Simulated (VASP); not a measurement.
# NiO (P4_2/mnm) in VASP: further runs, part 2 of 2

VASP 6.6.1.

## Step 3: Single point, PBEsol, collinear spin, ferromagnetic start

INCAR

```
SYSTEM = NiO
PREC = Accurate
ENCUT = 520
EDIFF = 1E-6
ISMEAR = 0
SIGMA = 0.1
LREAL = .False.
LASPH = .True.
NELM = 150
ALGO = Normal
ISIF = 2
LWAVE = .False.
LCHARG = .False.
ISPIN = 2
MAGMOM = 1.59 1.59 1.59 1.59 0.42 0.42 0.42 0.42
LORBIT = 11
LMAXMIX = 4
GGA = PS
NBANDS = 46
```

KPOINTS

```
Automatic mesh
0
Gamma
  4 4 6
  0 0 0
```

POSCAR

```
NiO
1.0
    5.5517791848      0.0000000000      0.0000000000
    0.0000000000      5.5517791848      0.0000000000
    0.0000000000      0.0000000000      2.7968647787
Ni O
4 4
Direct
    0.1462130680      0.1462130680      0.5000000000
    0.8537869320      0.8537869320      0.5000000000
    0.6462130680      0.3537869320      0.0000000000
    0.3537869320      0.6462130680      0.0000000000
    0.8044912604      0.1955087396      0.5000000000
    0.1955087396      0.8044912604      0.5000000000
    0.6955087396      0.6955087396      0.0000000000
    0.3044912604      0.3044912604      0.0000000000
```

Potentials or basis: VASP PAW PBE potentials, release 64 (Ni, O).

Run with:

```bash
$ cat potpaw_PBE.64/Ni/POTCAR potpaw_PBE.64/O/POTCAR > POTCAR
$ mpirun -np 1 vasp_std > vasp.out
```

OUTCAR:

```text
SYSTEM = NiO
   PREC = Accurate
   ENCUT = 520
   EDIFF = 1E-6
   ISMEAR = 0
   LREAL = .False.
   LASPH = .True.
   NELM = 150
   ISIF = 2
   ISPIN = 2
   LORBIT = 11
   GGA = PS

 ion  position               nearest neighbor table
   1  0.146  0.146  0.500-   8 1.87   8 1.87   5 1.92   6 1.92   2 2.30
   2  0.854  0.854  0.500-   7 1.87   7 1.87   5 1.92   6 1.92   1 2.30
   3  0.646  0.354  0.000-   5 1.87   5 1.87   8 1.92   7 1.92   4 2.30
   4  0.354  0.646  0.000-   6 1.87   6 1.87   8 1.92   7 1.92   3 2.30
   5  0.804  0.196  0.500-   3 1.87   3 1.87   1 1.92   2 1.92
   6  0.196  0.804  0.500-   4 1.87   4 1.87   1 1.92   2 1.92
   7  0.696  0.696  0.000-   2 1.87   2 1.87   4 1.92   3 1.92
   8  0.304  0.304  0.000-   1 1.87   1 1.87   4 1.92   3 1.92

  LATTYP: Found a simple tetragonal cell.
 ALAT       =     5.5517791848
 C/A-ratio  =     0.5037781017

  Lattice vectors:

 A1 = (   5.5517791848,   0.0000000000,   0.0000000000)
 A2 = (   0.0000000000,   5.5517791848,   0.0000000000)
 A3 = (   0.0000000000,   0.0000000000,   2.7968647787)

Analysis of symmetry for initial positions (statically):
=====================================================================
 Subroutine PRICEL returns:
 Original cell was already a primitive cell.

 Routine SETGRP: Setting up the symmetry group for a
 simple tetragonal supercell.

 Subroutine GETGRP returns: Found 16 space group operations
 (whereof  8 operations were pure point group operations)
 out of a pool of 16 trial point group operations.

The static configuration has the point symmetry D_2h.
 The point group associated with its full space group is D_4h.

Analysis of symmetry for dynamics (positions and initial velocities):
=====================================================================
 Subroutine PRICEL returns:
 Original cell was already a primitive cell.

 Routine SETGRP: Setting up the symmetry group for a
 simple tetragonal supercell.

 Subroutine GETGRP returns: Found 16 space group operations
 (whereof  8 operations were pure point group operations)
 out of a pool of 16 trial point group operations.

The dynamic configuration has the point symmetry D_2h.
 The point group associated with its full space group is D_4h.

Analysis of structural, dynamic, and magnetic symmetry:
=====================================================================
 Subroutine PRICEL returns:
 Original cell was already a primitive cell.

 Routine SETGRP: Setting up the symmetry group for a
 simple tetragonal supercell.

 Subroutine GETGRP returns: Found 16 space group operations
 (whereof  8 operations were pure point group operations)
 out of a pool of 16 trial point group operations.

The overall configuration has the point symmetry D_2h.
 The point group associated with its full space group is D_4h.

 Subroutine INISYM returns: Found 16 space group operations
 (whereof  8 operations are pure point group operations),
 and found     1 'primitive' translations

----------------------------------------------------------------------------------------

                                     Primitive cell
[... 112 lines left out ...]
   PSTRESS=    0.0 pullay stress
   NELECT =      64.0000    total number of electrons
   NUPDOWN=      -1.0000    fix difference up-down
   EMIN   =  10.00;   EMAX   =-10.00  energy-range for DOS
   EFERMI =   0.00;   METHOD = LEGACY
   ISMEAR =     0;   SIGMA  =   0.10  broadening in eV -4-tet -1-fermi 0-gaus
   EFERMI_NEDOS =   21; number of points for ismear=-14 and -15
   IALGO  =     38    algorithm
   IMIX   =      4    mixing-type and parameters
     AMIX     =   0.40;   BMIX     =  1.00
     AMIX_MAG =   1.60;   BMIX_MAG =  1.00
  volume/ion in A,a.u.               =      10.78        72.72
  Fermi-wavevector in a.u.,A,eV,Ry     =   1.482369  2.801270 29.897669  2.197417
  Thomas-Fermi vector in A             =   2.596163
   LORBIT       =     11    0 simple, 1 ext, 2 COOP (PROOUT), +10 PAW based schemes
   GGA     = PS    functional components
   LHFCALC =     F    Hartree Fock is set to
   AEXX    =    0.0000 exact exchange contribution
   IVDW    =     0    specifies the selected vdW correction
   LEPSILON=     F    determine dielectric tensor
   LRPA    =     F    only Hartree local field effects (RPA)
 spin polarized calculation
 Gauss-broadening in eV      SIGMA  =   0.10
  energy-cutoff  :      520.00
  volume of cell :       86.21
 maximum number of plane-waves:      2356
 NGX is ok and might be reduce to    42
   NGX = 21   NGY = 21   NGZ = 11

 number of electron      64.0000011 magnetization       0.1821884

 number of electron      64.0000011 magnetization      -0.0045893

 Free energy of the ion-electron system (eV)
  ---------------------------------------------------
  ext. energy  EPLUGINS =         0.00000000
  ---------------------------------------------------
  free energy    TOTEN  =       -49.70629175 eV

  energy without entropy =      -49.67437822  energy(sigma->0) =      -49.69033498

 E-fermi :   5.9046     XC(G=0): -11.6166

 val. band max:        5.8598902938   @ k =   0.2500   0.0000   0.3333
 cond. band min:       5.9146080688   @ k =   0.2500   0.2500   0.0000
 fundamental gap:      0.0547177750
 Fermi energy:         5.9045975993

 spin component 1

 k-point     1 :       0.0000    0.0000    0.0000
  band No.  band energies     occupation
      1     -14.4990      1.00000
      2     -13.8608      1.00000
      3     -13.8608      1.00000
      4     -13.5975      1.00000
      5      -2.5316      1.00000
      6      -1.1138      1.00000
[... 1117 lines left out ...]
     43      15.5561      0.00000
     44      15.5561      0.00000
 Fermi energy:         5.9045975993

 spin component 2

 k-point     1 :       0.0000    0.0000    0.0000
  band No.  band energies     occupation
      1     -14.4994      1.00000
      2     -13.8612      1.00000
      3     -13.8612      1.00000
      4     -13.5980      1.00000
      5      -2.5319      1.00000
      6      -1.1141      1.00000
[... 1117 lines left out ...]
     43      15.5558      0.00000
     44      15.5558      0.00000
 [bands above 44 left out]

------------------------ aborting loop because EDIFF is reached ----------------------------------------

  FORCE on cell =-STRESS in cart. coord.  units (eV):
  Direction    XX          YY          ZZ          XY          YZ          ZX
  --------------------------------------------------------------------------------------
  -------------------------------------------------------------------------------------
  Total        0.1574876      0.1574876      0.2944983      0.0000000      0.0000000      0.0000000
  in kB        2.9269896      2.9269896      5.4734035      0.0000000      0.0000000      0.0000000
  external PRESSURE =       3.7757942 kB  Pullay stress =       0.0000000 kB

 VOLUME and BASIS-vectors are now :
 -----------------------------------------------------------------------------
  energy-cutoff  :      520.00
  volume of cell :       86.21
      direct lattice vectors                 reciprocal lattice vectors
     5.551779185  0.000000000  0.000000000     0.180122438  0.000000000  0.000000000
     0.000000000  5.551779185  0.000000000     0.000000000  0.180122438  0.000000000
     0.000000000  0.000000000  2.796864779     0.000000000  0.000000000  0.357543206

 POSITION                                       TOTAL-FORCE (eV/Angst)
 -----------------------------------------------------------------------------------
      0.81174      0.81174      1.39843         0.010622      0.010622     -0.000000
      4.74004      4.74004      1.39843        -0.010622     -0.010622      0.000000
      3.58763      1.96415      0.00000         0.010622     -0.010622      0.000000
      1.96415      3.58763      0.00000        -0.010622      0.010622     -0.000000
      4.46636      1.08542      1.39843         0.014491     -0.014491     -0.000000
      1.08542      4.46636      1.39843        -0.014491      0.014491      0.000000
      3.86131      3.86131      0.00000        -0.014491     -0.014491     -0.000000
      1.69047      1.69047      0.00000         0.014491      0.014491      0.000000
 -----------------------------------------------------------------------------------
    total drift:                               -0.000000     -0.000000      0.000000

  FREE ENERGIE OF THE ION-ELECTRON SYSTEM (eV)
  ---------------------------------------------------
  free  energy   TOTEN  =       -49.7062917475 eV

  energy  without entropy=      -49.6743782166  energy(sigma->0) =      -49.69033498

 total charge

# of ion       s       p       d       tot
------------------------------------------
    1        0.419   0.591   8.365   9.375
    2        0.419   0.591   8.365   9.375
    3        0.419   0.591   8.365   9.375
    4        0.419   0.591   8.365   9.375
    5        1.563   3.383   0.000   4.945
    6        1.563   3.383   0.000   4.945
    7        1.563   3.383   0.000   4.945
    8        1.563   3.383   0.000   4.945
--------------------------------------------------
tot          7.928  15.893  33.461  57.282

 magnetization (x)

# of ion       s       p       d       tot
------------------------------------------
    1        0.000  -0.000  -0.001  -0.001
    2        0.000  -0.000  -0.001  -0.001
    3        0.000  -0.000  -0.001  -0.001
    4        0.000  -0.000  -0.001  -0.001
    5       -0.000  -0.000   0.000  -0.000
    6       -0.000  -0.000   0.000  -0.000
    7       -0.000  -0.000   0.000  -0.000
    8       -0.000  -0.000   0.000  -0.000
--------------------------------------------------
tot         -0.000  -0.001  -0.002  -0.003
```

Wall time 2.8 min (1 thread of Intel Xeon 6975P-C (Granite Rapids), shared host); peak memory 0.31 GiB.

Results:

```
Free energy                                           : -49.7063 eV
Pressure                                              : 0.4 GPa
Largest force                                         : 0.020 eV/Å
Band gap on the k mesh                                : zero (filled and empty bands overlap)
Net moment                                            : 0.00 μB per cell
Valence electrons inside the program's atomic spheres : Ni 9.38; O 4.95
```

Forces in eV/Å, atoms in the order of the input:
```
Ni   0.011  0.011  0.000
Ni  -0.011 -0.011  0.000
Ni   0.011 -0.011  0.000
Ni  -0.011  0.011  0.000
O    0.014 -0.014  0.000
O   -0.014  0.014  0.000
O   -0.014 -0.014  0.000
O    0.014  0.014  0.000
```

Levels at points of the mesh, in eV from the Fermi level:
Spin up:
| k point | band 30 | band 31 | band 32 | band 33 | band 34 | band 35 |
| --- | --- | --- | --- | --- | --- | --- |
| (0.00, 0.00, 0.00) | -0.95 | 0.11 | 0.59 | 0.59 | 0.91 | 0.93 |
| (0.50, 0.00, 0.00) | -0.25 | -0.11 | -0.11 | 0.50 | 0.50 | 0.76 |
| (0.50, 0.50, 0.00) | -0.27 | -0.21 | -0.21 | 0.04 | 0.04 | 0.62 |
| (0.00, 0.00, 0.50) | -0.97 | -0.78 | -0.78 | -0.40 | -0.40 | 0.44 |
| (0.50, 0.00, 0.50) | -0.81 | -0.58 | -0.58 | -0.56 | -0.56 | 0.28 |
| (0.50, 0.50, 0.50) | -0.92 | -0.78 | -0.78 | 0.02 | 0.02 | 0.07 |
Spin down:
```csv
k point,band 28,band 29,band 30,band 31,band 32,band 33,band 34,band 35,band 36,band 37
"(0.00, 0.00, 0.00)",-1.17,-0.96,-0.96,0.11,0.59,0.59,0.91,0.93,0.94,0.94
"(0.50, 0.00, 0.00)",-1.32,-0.25,-0.25,-0.11,-0.11,0.50,0.50,0.76,0.76,2.95
"(0.50, 0.50, 0.00)",-0.90,-0.27,-0.27,-0.21,-0.21,0.04,0.04,0.61,0.61,4.05
"(0.00, 0.00, 0.50)",-1.07,-0.98,-0.98,-0.79,-0.79,-0.40,-0.40,0.44,0.44,6.27
"(0.50, 0.00, 0.50)",-0.96,-0.82,-0.82,-0.58,-0.58,-0.56,-0.56,0.27,0.27,6.64
"(0.50, 0.50, 0.50)",-1.01,-0.92,-0.92,-0.78,-0.78,0.02,0.02,0.06,0.06,5.85
```

Caveat: the k points lie up to 0.37 Å⁻¹ apart, too coarse for converged energies and pressures of a metal; the moments typed at the start vanished in this run; the PAW data sets were made with another functional, which shifts forces and pressure a little; semilocal functionals often make such compounds metallic where correlation or magnetic order opens a gap, which also shifts bond lengths. With open d or f shells a metallic result of PBEsol can be an artefact of self-interaction; +U or a hybrid may open a gap.

## Step 4: Relaxation of cell and atoms, PBEsol

INCAR

```
ALGO     = Normal         # electronic algorithm
EDIFF    = 1E-6           # SCF threshold, eV
EDIFFG   = -0.01          # ionic threshold
ENCUT    = 600            # plane-wave cutoff, eV
GGA      = PS             # functional
IBRION   = 2              # ionic algorithm
ISIF     = 3              # what is computed and relaxed
ISMEAR   = 0              # smearing method
LASPH    = True           # aspherical terms in the spheres
LCHARG   = False          # write CHGCAR
LREAL    = False          # projectors in reciprocal space
LWAVE    = False          # write WAVECAR
NELM     = 80             # most SCF steps
NSW      = 80             # ionic steps
PREC     = Accurate       # precision mode
SIGMA    = 0.1            # smearing width, eV
```

KPOINTS

```
k-points
0
Gamma
  6 6 12
```

POSCAR is that of step 3.

Run with:

```bash
$ cat potpaw_PBE.64/Ni/POTCAR potpaw_PBE.64/O/POTCAR > POTCAR
$ mpirun -np 1 vasp_std > vasp.out
```

Run time: 6.8 min. Hardware: 1 thread of Intel Xeon 6975P-C (Granite Rapids), shared host; peak memory 0.38 GiB.

Results (log left out):

```
Free energy                           : -49.6895 eV
Relaxed volume                        : 10.80 Å³/atom
Relaxed cell                          : a = 5.529 Å, b = 5.529 Å, c = 2.827 Å, α = 90.00°, β = 90.00°, γ = 90.00°
Space group after relaxing (to 0.1 Å) : P4_2/mnm (No. 136)
Energy gained by relaxing             : 0.6 meV/atom
Ionic steps                           : 5
Pressure after relaxing               : 0.0 GPa
Largest force after relaxing          : 0.004 eV/Å
Band gap on the k mesh                : zero (bands 32 and 33 overlap by 1.18 eV)
```

Forces in eV/Å, atoms in the order of the input:
```
Ni  -0.002 -0.002  0.000
Ni   0.002  0.002  0.000
Ni  -0.002  0.002  0.000
Ni   0.002 -0.002  0.000
O    0.003 -0.003  0.000
O   -0.003  0.003  0.000
O   -0.003 -0.003  0.000
O    0.003  0.003  0.000
```

Stress tensor (GPa, compression positive):
```
-0.04  0.00  0.00
 0.00 -0.04  0.00
 0.00  0.00  0.04
```

Step by step:
| step | energy change (eV) | largest force (eV/Å) | pressure (GPa) | volume (Å³) |
| --- | --- | --- | --- | --- |
| 1 | 0.0000 | 0.0164 | 0.18 | 86.21 |
| 2 | -0.0024 | 0.0507 | 0.00 | 86.36 |
| 3 | -0.0033 | 0.0837 | -0.21 | 86.50 |
| 4 | -0.0047 | 0.0194 | -0.04 | 86.45 |
| 5 | -0.0048 | 0.0042 | -0.01 | 86.42 |

Final structure:
```yaml
crystal:
  lattice:
    - [5.52886, 0.00000, 0.00000]
    - [0.00000, 5.52886, 0.00000]
    - [0.00000, 0.00000, 2.82728]
  atoms:
    - { symbol: Ni, position: [0.14712, 0.14712, 0.50000] }
    - { symbol: Ni, position: [0.85288, 0.85288, 0.50000] }
    - { symbol: Ni, position: [0.64712, 0.35288, 0.00000] }
    - { symbol: Ni, position: [0.35288, 0.64712, 0.00000] }
    - { symbol: O, position: [0.80411, 0.19589, 0.50000] }
    - { symbol: O, position: [0.19589, 0.80411, 0.50000] }
    - { symbol: O, position: [0.69589, 0.69589, 0.00000] }
    - { symbol: O, position: [0.30411, 0.30411, 0.00000] }
```

Levels at points of the mesh, in eV from the Fermi level:
```
           k point  band 29  band 30  band 31  band 32  band 33  band 34  band 35  band 36
(0.00, 0.00, 0.00)    -0.92    -0.92     0.11     0.61     0.61     0.92     0.94     0.96
(0.50, 0.00, 0.00)    -0.24    -0.24    -0.10    -0.10     0.53     0.53     0.78     0.78
(0.50, 0.50, 0.00)    -0.25    -0.25    -0.20    -0.20     0.08     0.08     0.64     0.64
(0.00, 0.00, 0.50)    -0.99    -0.99    -0.76    -0.76    -0.42    -0.42     0.45     0.45
(0.50, 0.00, 0.50)    -0.79    -0.79    -0.57    -0.57    -0.57    -0.57     0.28     0.28
(0.50, 0.50, 0.50)    -0.95    -0.95    -0.77    -0.77     0.01     0.01     0.07     0.07
```

Caveat: the PAW data sets were made with another functional, which shifts forces and pressure a little; the run has no spin polarisation; semilocal functionals often make such compounds metallic where correlation or magnetic order opens a gap, which also shifts bond lengths. Spin polarisation is off, so any magnetic state and its effect on volume and gap are missing.

The gap in the log of VASP goes by the Fermi energy; the results here count the filled bands.